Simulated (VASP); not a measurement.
# MoS2 in VASP: single point with HSE06

Aim: the single point of MoS2 with HSE06.

Everything below comes from runs of VASP 6.6.1. Logs are shortened: lines on timing, memory, paths and dates and some standing lists are left out, and cuts for length are marked.

**1. The cell of the first run**

The cell holds a slab with vacuum, 3 atoms: a = 3.184 Å, b = 3.205 Å, c = 30.573 Å, α = 90.00°, β = 90.00°, γ = 120.64°.

**2. Single point, HSE06 (shear xy strain -1.5%)**

Input file POSCAR:

```
MoS2
1.0
    3.1838783405     -0.0238790876      0.0000000000
   -1.6126190667      2.7692590692      0.0000000000
    0.0000000000      0.0000000000     30.5725179208
Mo S
1 2
Direct
    0.3342359099      0.6667023894      0.2943820337
    0.6662153784      0.3333154719      0.3451564738
    0.6662153784      0.3333154719      0.2436075936
```

Input file INCAR.step1:

```
SYSTEM = MoS2
PREC = Accurate ; ENCUT = 520
EDIFF = 1E-5 ; ISMEAR = 0
SIGMA = 0.01 ; LREAL = .False.
LASPH = .True. ; NELM = 80
ALGO = Normal ; ISIF = 2
LWAVE = .True. ; LCHARG = .False.
LDIPOL = .True. ; IDIPOL = 3
DIPOL = 0.5 0.5 0.294 ; GGA = PE
NBANDS = 20 ; KPAR = 2
```

Input file INCAR.step2:

```
SYSTEM = MoS2
PREC = Accurate ; ENCUT = 520
EDIFF = 1E-6 ; ISMEAR = 0
SIGMA = 0.01 ; LREAL = .False.
LASPH = .True. ; NELM = 80
ALGO = Normal ; ISIF = 2
LWAVE = .False. ; LCHARG = .False.
LDIPOL = .True. ; IDIPOL = 3
DIPOL = 0.5 0.5 0.294 ; GGA = PE
LHFCALC = .True. ; HFSCREEN = 0.2079
PRECFOCK = Normal ; ISTART = 1
NBANDS = 20 ; KPAR = 2
```

Input file KPOINTS:

```
regular mesh
0
Gamma
  6 6 1
  0 0 0
```

Potentials or basis: VASP PAW PBE potentials, release 64 (Mo_sv, S).

Command:

```console
cat potpaw_PBE.64/Mo_sv/POTCAR potpaw_PBE.64/S/POTCAR > POTCAR
cp INCAR.step1 INCAR
mpirun -np 2 vasp_std > vasp.out
cp INCAR.step2 INCAR
mpirun -np 2 vasp_std > vasp.out
```

OUTCAR:

```text
SYSTEM = MoS2
   PREC = Accurate
   ENCUT = 520
   EDIFF = 1E-6
   ISMEAR = 0
   LREAL = .False.
   LASPH = .True.
   NELM = 80
   ISIF = 2
   GGA = PE
   LHFCALC = .True.
   HFSCREEN = 0.2079
   PRECFOCK = Normal
   ISTART = 1

 ion  position               nearest neighbor table
   1  0.334  0.667  0.294-   2 2.40   3 2.40   2 2.41   3 2.41   2 2.41   3 2.41
   2  0.666  0.333  0.345-   1 2.40   1 2.41   1 2.41
   3  0.666  0.333  0.244-   1 2.40   1 2.41   1 2.41

  LATTYP: Found a simple monoclinic cell.
 ALAT       =     3.1632209769
 B/A-ratio  =     9.6649959468
 C/A-ratio  =     1.0065587921
 COS(beta)  =    -0.4902045493

  Lattice vectors:

 A1 = (   1.5712592738,   2.7453799816,   0.0000000000)
 A2 = (   0.0000000000,   0.0000000000, -30.5725179208)
 A3 = (  -3.1838783405,   0.0238790876,   0.0000000000)

Analysis of symmetry for initial positions (statically):
=====================================================================
 Subroutine PRICEL returns:
 Original cell was already a primitive cell.

 Routine SETGRP: Setting up the symmetry group for a
 simple monoclinic supercell.

 Subroutine GETGRP returns: Found  2 space group operations
 (whereof  1 operations were pure point group operations)
 out of a pool of  4 trial point group operations.

The static configuration has the point symmetry C_1 .
 The point group associated with its full space group is C_1h.

Analysis of symmetry for dynamics (positions and initial velocities):
=====================================================================
 Subroutine PRICEL returns:
 Original cell was already a primitive cell.

 Routine SETGRP: Setting up the symmetry group for a
 simple monoclinic supercell.

 Subroutine GETGRP returns: Found  2 space group operations
 (whereof  1 operations were pure point group operations)
 out of a pool of  4 trial point group operations.

The dynamic configuration has the point symmetry C_1 .
 The point group associated with its full space group is C_1h.

 Subroutine INISYM returns: Found  2 space group operations
 (whereof  1 operations are pure point group operations),
 and found     1 'primitive' translations

----------------------------------------------------------------------------------------

                                     Primitive cell

  volume of cell :     268.3801

  direct lattice vectors                    reciprocal lattice vectors
     3.183878341 -0.023879088  0.000000000     0.315460114  0.183701482  0.000000000
    -1.612619067  2.769259069  0.000000000     0.002720186  0.362691463  0.000000000
     0.000000000  0.000000000 30.572517921     0.000000000  0.000000000  0.032709115

  length of vectors
     3.183967886  3.204580479 30.572517921     0.365049747  0.362701664  0.032709115

  position of ions in fractional coordinates (direct lattice)
     0.334235910  0.666702389  0.294382034
     0.666215378  0.333315472  0.345156474
     0.666215378  0.333315472  0.243607594

  ion indices of the primitive-cell ions
   primitive index   ion index
                 1           1
                 2           2
                 3           3

----------------------------------------------------------------------------------------

 KPOINTS: regular mesh

Automatic generation of k-mesh.
 Grid dimensions read from file:
 generate k-points for:    6    6    1

 Generating k-lattice:

  Cartesian coordinates                     Fractional coordinates (reciprocal lattice)
     0.052576686  0.030616914  0.000000000     0.166666667  0.000000000  0.000000000
     0.000453364  0.060448577  0.000000000     0.000000000  0.166666667  0.000000000
     0.000000000  0.000000000  0.032709115     0.000000000  0.000000000  1.000000000

  Length of vectors
     0.060841625  0.060450277  0.032709115

  Shift w.r.t. Gamma in fractional coordinates (k-lattice)
     0.000000000  0.000000000  0.000000000

 Subroutine IBZKPT returns following result:
 ===========================================

 Found     20 irreducible k-points:

 Following reciprocal coordinates:
            Coordinates               Weight
  0.000000  0.000000  0.000000      1.000000
  0.166667  0.000000  0.000000      2.000000
  0.333333 -0.000000  0.000000      2.000000
  0.500000  0.000000  0.000000      1.000000
  0.000000  0.166667  0.000000      2.000000
  0.166667  0.166667  0.000000      2.000000
[... 12 lines left out ...]
  0.333333  0.500000  0.000000      2.000000
  0.500000  0.500000  0.000000      1.000000
   k-points           NKPTS =     20   k-points in BZ     NKDIM =     36   number of bands    NBANDS=     20
   number of dos      NEDOS =    301   number of ions     NIONS =      3
   total plane-waves  NPLWV = 138240
   dimension x,y,z NGX =    24 NGY =   24 NGZ =  240
   dimension x,y,z NGXF=    48 NGYF=   48 NGZF=  480
   ions per type =               1   2
   NGX,Y,Z   is equivalent  to a cutoff of  12.53, 12.45, 13.05 a.u.
   NGXF,Y,Z  is equivalent  to a cutoff of  25.06, 24.90, 26.10 a.u.
 SYSTEM =  MoS2
   PREC   = accura    normal or accurate (medium, high low for compatibility)
   ISTART =      1    job   : 0-new  1-cont  2-samecut
   ICHARG =      0    charge: 1-file 2-atom 10-const
   ISPIN  =      1    spin polarized calculation?
   LNONCOLLINEAR =      F non collinear calculations
   LSORBIT =      F    spin-orbit coupling
   LASPH  =      T    aspherical Exc in radial PAW
   ENCUT  =  520.0 eV  38.22 Ry    6.18 a.u.   5.92  5.96 56.84*2*pi/ulx,y,z
   NELM   =     80;   NELMIN=  2; NELMDL=  0     # of ELM steps
   EDIFF  = 0.1E-05   stopping-criterion for ELM
   LREAL  =      F    real-space projection
   EDIFFG = 0.1E-04   stopping-criterion for IOM
   NSW    =      0    number of steps for IOM
   IBRION =     -1    ionic relax: 0-MD 1-quasi-New 2-CG
   NFREE  =      0    steps in history (QN), initial steepest desc. (CG)
   ISIF   =      2    stress and relaxation
   ISYM   =      3    0-nonsym 1-usesym 2-fastsym
   POTIM  = 0.5000    time-step for ionic-motion
   TEBEG  =    0.0;   TEEND  =   0.0 temperature during run
   PSTRESS=    0.0 pullay stress
   NELECT =      26.0000    total number of electrons
   NUPDOWN=      -1.0000    fix difference up-down
   EMIN   =  10.00;   EMAX   =-10.00  energy-range for DOS
   EFERMI =   0.00;   METHOD = LEGACY
   ISMEAR =     0;   SIGMA  =   0.01  broadening in eV -4-tet -1-fermi 0-gaus
   EFERMI_NEDOS =   21; number of points for ismear=-14 and -15
   IALGO  =     38    algorithm
   IMIX   =      1    mixing-type and parameters
     AMIX     =   0.40;   BMIX     =  1.00
     AMIX_MAG =   1.60;   BMIX_MAG =  1.00
  volume/ion in A,a.u.               =      89.46       603.71
  Fermi-wavevector in a.u.,A,eV,Ry     =   0.751881  1.420849  7.691716  0.565325
  Thomas-Fermi vector in A             =   1.848964
   LORBIT       =      0    0 simple, 1 ext, 2 COOP (PROOUT), +10 PAW based schemes
   GGA     = PE    functional components
   LHFCALC =     T    Hartree Fock is set to
   PRECFOCK=normal    Normal, Fast or Accurate (Low or Medium for compatibility)
   ENCUT4O =  -1.0   cutoff for four orbital integrals eV
   NKREDX  =     1    reduce k-point grid by
   NKREDY  =     1    reduce k-point grid by
   NKREDZ  =     1    reduce k-point grid by
   AEXX    =    0.2500 exact exchange contribution
   HFSCREEN=    0.2079 screening length (either q_TF or 0.3 A-1)
   HFSCREENC=   0.2079 screening length for correlation (either q_TF or 0.3 A-1)
   ENCUTFOCK=  -1.0 apply spherical cutoff to Coloumb kernel
   IVDW    =     0    specifies the selected vdW correction
   LEPSILON=     F    determine dielectric tensor
   LRPA    =     F    only Hartree local field effects (RPA)
 non-spin polarized calculation
 Gauss-broadening in eV      SIGMA  =   0.01
  energy-cutoff  :      520.00
  volume of cell :      268.38
 maximum number of plane-waves:      7267
  NGX = 18; NGY = 18; NGZ =180

 number of electron      26.0000000 magnetization

 dipolmoment           0.000000      0.000000     -0.000005 electrons x Angstroem

 Free energy of the ion-electron system (eV)
  ---------------------------------------------------
  ext. energy  EPLUGINS =         0.00000000
  ---------------------------------------------------
  free energy    TOTEN  =       -26.16084310 eV

  energy without entropy =      -26.16084310  energy(sigma->0) =      -26.16084310

 E-fermi :  -3.7547     XC(G=0):  -2.0543

 val. band max:       -3.8040399405   @ k =   0.3333   0.3333   0.0000
 cond. band min:      -1.6868036080   @ k =   0.3333   0.3333   0.0000
 fundamental gap:      2.1172363325
 Fermi energy:        -3.7546577596

 k-point     1 :       0.0000    0.0000    0.0000
  band No.  band energies     occupation
      1     -68.6872      2.00000
      2     -41.4101      2.00000
      3     -41.1811      2.00000
      4     -41.1565      2.00000
      5     -19.5094      2.00000
      6     -18.0290      2.00000
[... 12 lines left out ...]
     19       2.3673      0.00000
     20       2.6701      0.00000

 k-point     2 :       0.1667    0.0000    0.0000
  band No.  band energies     occupation
      1     -68.6756      2.00000
      2     -41.3871      2.00000
      3     -41.2767      2.00000
      4     -41.2069      2.00000
      5     -19.0662      2.00000
      6     -17.8508      2.00000
[... 12 lines left out ...]
     19       2.9176      0.00000
     20       3.2363      0.00000
[... 373 lines left out ...]
      3     -41.3221      2.00000
      4     -41.3214      2.00000
      5     -17.4902      2.00000
      6     -17.2473      2.00000
[... 12 lines left out ...]
     19       5.5933      0.00000
     20       5.6442      0.00000

 k-point    20 :       0.5000    0.5000    0.0000
  band No.  band energies     occupation
      1     -68.6438      2.00000
      2     -41.6216      2.00000
      3     -41.3218      2.00000
      4     -41.2573      2.00000
      5     -17.4742      2.00000
      6     -17.2758      2.00000
[... 12 lines left out ...]
     19       5.1047      0.00000
     20       5.4483      0.00000

------------------------ aborting loop because EDIFF is reached ----------------------------------------

 vacuum level on the upper side and lower side of the slab       (xc-potential included)         0.001         0.001

  FORCE on cell =-STRESS in cart. coord.  units (eV):
  Direction    XX          YY          ZZ          XY          YZ          ZX
  --------------------------------------------------------------------------------------
  -------------------------------------------------------------------------------------
  Total       -1.4242787     -1.4126749     -1.0969793      0.4316197      0.0000000      0.0000000
  in kB       -8.5026682     -8.4333953     -6.5487538      2.5766860      0.0000000      0.0000000
  external PRESSURE =      -7.8282725 kB  Pullay stress =       0.0000000 kB

 VOLUME and BASIS-vectors are now :
 -----------------------------------------------------------------------------
  energy-cutoff  :      520.00
  volume of cell :      268.38
      direct lattice vectors                 reciprocal lattice vectors
     3.183878341 -0.023879088  0.000000000     0.315460114  0.183701482  0.000000000
    -1.612619067  2.769259069  0.000000000     0.002720186  0.362691463  0.000000000
     0.000000000  0.000000000 30.572517921     0.000000000  0.000000000  0.032709115

 POSITION                                       TOTAL-FORCE (eV/Angst)
 -----------------------------------------------------------------------------------
     -0.01097      1.83829      9.00000        -0.011649      0.000110      0.000000
      1.58364      0.90713     10.55230         0.005825     -0.000055     -0.341144
      1.58364      0.90713      7.44770         0.005825     -0.000055      0.341144
 -----------------------------------------------------------------------------------
    total drift:                                0.000107     -0.000048     -0.000002

  FREE ENERGIE OF THE ION-ELECTRON SYSTEM (eV)
  ---------------------------------------------------
  free  energy   TOTEN  =       -26.1608430958 eV

  energy  without entropy=      -26.1608430958  energy(sigma->0) =      -26.16084310

 vacuum level on the upper side and lower side of the slab         2.548         2.548
```

Run time: 55 min. Hardware: 2 MPI ranks of Intel Xeon Platinum 8488C (Sapphire Rapids), shared host; peak memory 0.57 GiB.

Results:

```
Free energy            : -26.1608 eV
Largest force          : 0.341 eV/Å
Band gap on the k mesh : 2.12 eV
```

Forces in eV/Å, atoms in the order of the input:
```
Mo  -0.012  0.000  0.000
S    0.006  0.000 -0.341
S    0.006  0.000  0.341
```

Levels at points of the mesh, in eV from the valence-band top:
```
           k point  band 10  band 11  band 12  band 13  band 14  band 15  band 16  band 17
(0.00, 0.00, 0.00)    -2.06    -1.78    -1.68     0.00     3.46     3.56     3.70     3.85
(0.50, 0.00, 0.00)    -3.72    -2.17    -1.31    -0.73     2.90     3.48     4.75     5.25
(0.00, 0.50, 0.00)    -3.62    -2.20    -1.22    -0.78     2.88     3.47     4.77     5.29
(0.50, 0.50, 0.00)    -3.52    -2.24    -1.13    -0.83     2.88     3.45     4.80     5.32
```

Caveat: the cell differs from its parent crystal (shear xy strain -1.5%); the PAW data sets were made with another functional, which shifts forces and pressure a little.
